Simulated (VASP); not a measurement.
# Te2W in VASP: further runs, part 2 of 2

VASP 6.6.1.

### 3 Single point, PBE+D3(BJ)

This run uses another cell than the first one.

INCAR

```
SYSTEM = Te2W
  ALGO = Normal
  DIPOL = 0.5 0.5 0.500
  EDIFF = 1E-6
  ENCUT = 400
  GGA = PE
  GGA_COMPAT = .False.
  IDIPOL = 3
  ISIF = 2
  ISMEAR = 0
  IVDW = 12
  LASPH = .True.
  LCHARG = .False.
  LDIPOL = .True.
  LREAL = .False.
  LWAVE = .False.
  NBANDS = 20
  NELM = 120
  NELMDL = -8
  PREC = Accurate
  SIGMA = 0.02
```

KPOINTS

```
k-points
0
Gamma
  9 9 1
  0 0 0
```

POSCAR

```
Te2W
1.0
    3.5100000000      0.0000000000      0.0000000000
   -1.7550000000      3.0397491673      0.0000000000
    0.0000000000      0.0000000000     32.0000000000
W Te
1 2
Direct
    0.0000000000      0.0000000000      0.5000000000
    0.3333333333      0.6666666667      0.5557656250
    0.3333333333      0.6666666667      0.4442343750
```

Potentials or basis: VASP PAW PBE potentials, release 64 (W_sv, Te).

On the command line:

```console
$ cat potpaw_PBE.64/W_sv/POTCAR potpaw_PBE.64/Te/POTCAR > POTCAR
$ mpirun -np 1 vasp_std > vasp.out
```

OUTCAR:

```text
SYSTEM = Te2W
   EDIFF = 1E-6
   ENCUT = 400
   GGA = PE
   ISIF = 2
   ISMEAR = 0
   IVDW = 12
   LASPH = .True.
   LREAL = .False.
   NELM = 120
   NELMDL = -8
   PREC = Accurate
 IVDW          = 12

 ion  position               nearest neighbor table
   1  0.000  0.000  0.500-   2 2.70   3 2.70   2 2.70   3 2.70   2 2.70   3 2.70
   2  0.333  0.667  0.556-   1 2.70   1 2.70   1 2.70   3 3.57
   3  0.333  0.667  0.444-   1 2.70   1 2.70   1 2.70   2 3.57

  LATTYP: Found a hexagonal cell.
 ALAT       =     3.5100000000
 C/A-ratio  =     9.1168091168

  Lattice vectors:

 A1 = (   3.5100000000,   0.0000000000,   0.0000000000)
 A2 = (  -1.7550000000,   3.0397491673,   0.0000000000)
 A3 = (   0.0000000000,   0.0000000000,  32.0000000000)

Analysis of symmetry for initial positions (statically):
=====================================================================
 Subroutine PRICEL returns:
 Original cell was already a primitive cell.

 Routine SETGRP: Setting up the symmetry group for a
 hexagonal supercell.

 Subroutine GETGRP returns: Found 12 space group operations
 (whereof 12 operations were pure point group operations)
 out of a pool of 24 trial point group operations.

The static configuration has the point symmetry D_3h.

Analysis of symmetry for dynamics (positions and initial velocities):
=====================================================================
 Subroutine PRICEL returns:
 Original cell was already a primitive cell.

 Routine SETGRP: Setting up the symmetry group for a
 hexagonal supercell.

 Subroutine GETGRP returns: Found 12 space group operations
 (whereof 12 operations were pure point group operations)
 out of a pool of 24 trial point group operations.

The dynamic configuration has the point symmetry D_3h.

 Subroutine INISYM returns: Found 12 space group operations
 (whereof 12 operations are pure point group operations),
 and found     1 'primitive' translations
[... 107 lines left out ...]
  Thomas-Fermi vector in A             =   1.776251
   LORBIT       =      0    0 simple, 1 ext, 2 COOP (PROOUT), +10 PAW based schemes
   GGA     = PE    functional components
   LHFCALC =     F    Hartree Fock is set to
   AEXX    =    0.0000 exact exchange contribution
   IVDW    =    12    specifies the selected vdW correction
   LEPSILON=     F    determine dielectric tensor
   LRPA    =     F    only Hartree local field effects (RPA)
 non-spin polarized calculation
 Gauss-broadening in eV      SIGMA  =   0.02
  energy-cutoff  :      400.00
  volume of cell :      341.42
 maximum number of plane-waves:      6224
 NGX is ok and might be reduce to    24
   NGX = 11   NGY = 11   NGZ =105

 dipolmoment           0.000000      0.000000      0.000000 electrons x Angstroem

 number of electron      26.0000000 magnetization

 dipolmoment           0.000000      0.000000     -0.000000 electrons x Angstroem

 Free energy of the ion-electron system (eV)
  ---------------------------------------------------
  ext. energy  EPLUGINS =         0.00000000
  ---------------------------------------------------
  free energy    TOTEN  =       -19.38427795 eV

  energy without entropy =      -19.38427795  energy(sigma->0) =      -19.38427795

 E-fermi :  -1.6554     XC(G=0):  -2.6703

 val. band max:       -1.9567789050   @ k =   0.3333   0.3333   0.0000
 cond. band min:      -0.8402221294   @ k =   0.3333   0.3333   0.0000
 fundamental gap:      1.1165567756
 Fermi energy:        -1.6553953904

 k-point     1 :       0.0000    0.0000    0.0000
  band No.  band energies     occupation
      1     -75.8034      2.00000
      2     -40.0461      2.00000
      3     -39.9929      2.00000
      4     -39.9929      2.00000
      5     -15.1778      2.00000
      6     -13.8947      2.00000
[... 265 lines left out ...]
     19       3.0751      0.00000
     20       5.2105      0.00000

------------------------ aborting loop because EDIFF is reached ----------------------------------------

 vacuum level on the upper side and lower side of the slab       (xc-potential included)        -0.006        -0.006

 Edisp (eV)   -1.17644

 E8    (eV) :    -0.5884

  FORCE on cell =-STRESS in cart. coord.  units (eV):
  Direction    XX          YY          ZZ          XY          YZ          ZX
  --------------------------------------------------------------------------------------
  -------------------------------------------------------------------------------------
  Total       0.85997     0.85997     2.22239    -0.00000     0.00000     0.00000
  in kB       4.03552     4.03552    10.42884    -0.00000     0.00000     0.00000
  external pressure =        6.17 kB  Pullay stress =        0.00 kB

 VOLUME and BASIS-vectors are now :
 -----------------------------------------------------------------------------
  energy-cutoff  :      400.00
  volume of cell :      341.42
      direct lattice vectors                 reciprocal lattice vectors
     3.510000000  0.000000000  0.000000000     0.284900285  0.164487256  0.000000000
    -1.755000000  3.039749167  0.000000000     0.000000000  0.328974512  0.000000000
     0.000000000  0.000000000 32.000000000     0.000000000  0.000000000  0.031250000

 POSITION                                       TOTAL-FORCE (eV/Angst)
 -----------------------------------------------------------------------------------
      0.00000      0.00000     16.00000        -0.000000      0.000000      0.000000
     -0.00000      2.02650     17.78450         0.000000     -0.000000      0.628016
     -0.00000      2.02650     14.21550         0.000000     -0.000000     -0.628016
 -----------------------------------------------------------------------------------
    total drift:                                0.000000     -0.000000     -0.000000

  FREE ENERGIE OF THE ION-ELECTRON SYSTEM (eV)
  ---------------------------------------------------
  free  energy   TOTEN  =       -20.5607183404 eV

  energy  without entropy=      -20.5607183404  energy(sigma->0) =      -20.56071834

 vacuum level on the upper side and lower side of the slab         2.770         2.770
```

OSZICAR:

```text
N       E                     dE             d eps       ncg     rms          rms(c)
[... 17 lines left out ...]
DAV:  18    -0.193841043289E+02   -0.17034E-03   -0.24805E-05   516   0.178E-02    0.816E-03
DAV:  19    -0.193841577441E+02   -0.53415E-04   -0.31548E-06   584   0.609E-03    0.683E-03
DAV:  20    -0.193842347531E+02   -0.77009E-04   -0.21327E-06   472   0.401E-03    0.386E-03
DAV:  21    -0.193842581803E+02   -0.23427E-04   -0.48167E-07   500   0.179E-03    0.240E-03
DAV:  22    -0.193842719002E+02   -0.13720E-04   -0.25706E-07   448   0.148E-03    0.116E-03
DAV:  23    -0.193842757036E+02   -0.38033E-05   -0.65054E-08   424   0.807E-04    0.720E-04
DAV:  24    -0.193842773480E+02   -0.16445E-05   -0.20034E-08   368   0.383E-04    0.533E-04
DAV:  25    -0.193842779506E+02   -0.60256E-06   -0.73445E-09   344   0.365E-04
   1 F= -.20560718E+02 E0= -.20560718E+02  d E =-.668936-102
```

Wall time 2.6 min (1 thread of Intel Xeon 8481C, shared host); peak memory 0.35 GiB.

What came out:

| Item | Value |
| --- | --- |
| Free energy | -20.5607 eV |
| Largest force | 0.628 eV/Å |
| Band gap on the k mesh | 1.12 eV |
| Dispersion energy per atom | -0.392 eV |

Forces on the atoms (eV/Å):
```
W    0.000  0.000  0.000
Te   0.000  0.000  0.628
Te   0.000  0.000 -0.628
```

Caveat: spin-orbit coupling is left out, which moves the levels of the heavy elements.

### 4 Single point, PBE+D3(BJ)

This run uses another cell than the first one.

INCAR

```
SYSTEM = Te2W
PREC = Accurate ; ENCUT = 400
EDIFF = 1E-6 ; ISMEAR = 0
SIGMA = 0.02 ; LREAL = .False.
LASPH = .True. ; NELM = 120
ALGO = Normal ; ISIF = 2
LWAVE = .False. ; LCHARG = .False.
LDIPOL = .True. ; IDIPOL = 3
DIPOL = 0.5 0.5 0.500 ; GGA = PE
IVDW = 12 ; NBANDS = 20
GGA_COMPAT = .False. ; NELMDL = -8
```

KPOINTS

```
Automatic mesh
0
Gamma
  9 9 1
  0 0 0
```

POSCAR

```
Te2W
1.0
    3.3930000000      0.0000000000      0.0000000000
   -1.6965000000      2.9384241951      0.0000000000
    0.0000000000      0.0000000000     32.0000000000
W Te
1 2
Direct
    0.0000000000      0.0000000000      0.5000000000
    0.3333333333      0.6666666667      0.5545312500
    0.3333333333      0.6666666667      0.4454687500
```

Potentials or basis: VASP PAW PBE potentials, release 64 (W_sv, Te).

On the command line:

```console
$ cat potpaw_PBE.64/W_sv/POTCAR potpaw_PBE.64/Te/POTCAR > POTCAR
$ mpirun -np 1 vasp_std > vasp.out
```

OUTCAR:

```text
SYSTEM = Te2W
   PREC = Accurate
   ENCUT = 400
   EDIFF = 1E-6
   ISMEAR = 0
   LREAL = .False.
   LASPH = .True.
   NELM = 120
   ISIF = 2
   GGA = PE
   IVDW = 12
   NELMDL = -8
 IVDW          = 12

 ion  position               nearest neighbor table
   1  0.000  0.000  0.500-   2 2.62   3 2.62   2 2.62   3 2.62   2 2.62   3 2.62
   2  0.333  0.667  0.555-   1 2.62   1 2.62   1 2.62   3 3.49
   3  0.333  0.667  0.445-   1 2.62   1 2.62   1 2.62   2 3.49

  LATTYP: Found a hexagonal cell.
 ALAT       =     3.3930000000
[... 467 lines left out ...]
  FORCE on cell =-STRESS in cart. coord.  units (eV):
  Direction    XX          YY          ZZ          XY          YZ          ZX
  --------------------------------------------------------------------------------------
  -------------------------------------------------------------------------------------
  Total       5.94699     5.94699     7.88143     0.00000     0.00000    -0.00000
  in kB      29.86478    29.86478    39.57924     0.00000     0.00000    -0.00000
  external pressure =       33.10 kB  Pullay stress =        0.00 kB

 VOLUME and BASIS-vectors are now :
 -----------------------------------------------------------------------------
  energy-cutoff  :      400.00
  volume of cell :      319.04
      direct lattice vectors                 reciprocal lattice vectors
     3.393000000  0.000000000  0.000000000     0.294724433  0.170159231  0.000000000
    -1.696500000  2.938424195  0.000000000     0.000000000  0.340318461  0.000000000
     0.000000000  0.000000000 32.000000000     0.000000000  0.000000000  0.031250000

 POSITION                                       TOTAL-FORCE (eV/Angst)
 -----------------------------------------------------------------------------------
      0.00000      0.00000     16.00000        -0.000000      0.000000      0.000000
     -0.00000      1.95895     17.74500        -0.000000     -0.000000      2.264168
     -0.00000      1.95895     14.25500         0.000000      0.000000     -2.264168
 -----------------------------------------------------------------------------------
    total drift:                                0.000000     -0.000000     -0.000000

  FREE ENERGIE OF THE ION-ELECTRON SYSTEM (eV)
  ---------------------------------------------------
  free  energy   TOTEN  =       -20.2238303092 eV

  energy  without entropy=      -20.2238303092  energy(sigma->0) =      -20.22383031

 vacuum level on the upper side and lower side of the slab         2.959         2.959
```

stdout:

```text
POSCAR found type information on POSCAR W Te
 POSCAR found :  2 types and       3 ions
 scaLAPACK will be used
 LDA part: xc-table for (Slater+PW92), standard interpolation
 POSCAR, INCAR and KPOINTS ok, starting setup
 FFT: planning ... GRIDC
 FFT: planning ... GRID_SOFT
 FFT: planning ... GRID
 WAVECAR not read
 entering main loop
```

It took 92 s on 1 thread of Intel Xeon 8481C, shared host; peak memory 0.36 GiB.

What came out:

| Quantity | Value |
| --- | --- |
| Free energy | -20.2238 eV |
| Largest force | 2.264 eV/Å |
| Band gap on the k mesh | 1.35 eV |
| Dispersion energy per atom | -0.424 eV |

Forces in eV/Å, atoms in the order of the input:
```
W    0.000  0.000  0.000
Te   0.000  0.000  2.264
Te   0.000  0.000 -2.264
```

Caveat: spin-orbit coupling is left out, which moves the levels of the heavy elements.

### 5 Overview

| cell | gap on the mesh (eV) | largest force (eV/Å) |
| --- | --- | --- |
| a = 3.334, b = 3.334, c = 32.000 Å, angles 90.0, 90.0, 120.0°, 3 atoms, atomic positions A | 1.44 | 3.74 |
| a = 3.510, b = 3.510, c = 32.000 Å, angles 90.0, 90.0, 120.0°, 3 atoms, atomic positions B | 1.12 | 0.63 |
| a = 3.393, b = 3.393, c = 32.000 Å, angles 90.0, 90.0, 120.0°, 3 atoms, atomic positions C | 1.35 | 2.26 |

Alike in all rows: task single point; level PBE+D3(BJ); potentials or basis VASP PAW PBE potentials, release 64 (W_sv, Te); no spin polarisation; k mesh 9 × 9 × 1; cutoff (eV) 400; smearing gaussian 0.02 eV.

Caveats: spin-orbit coupling is left out, which moves the levels of the heavy elements.

Absolute energies hang on the potentials; compare differences alone.
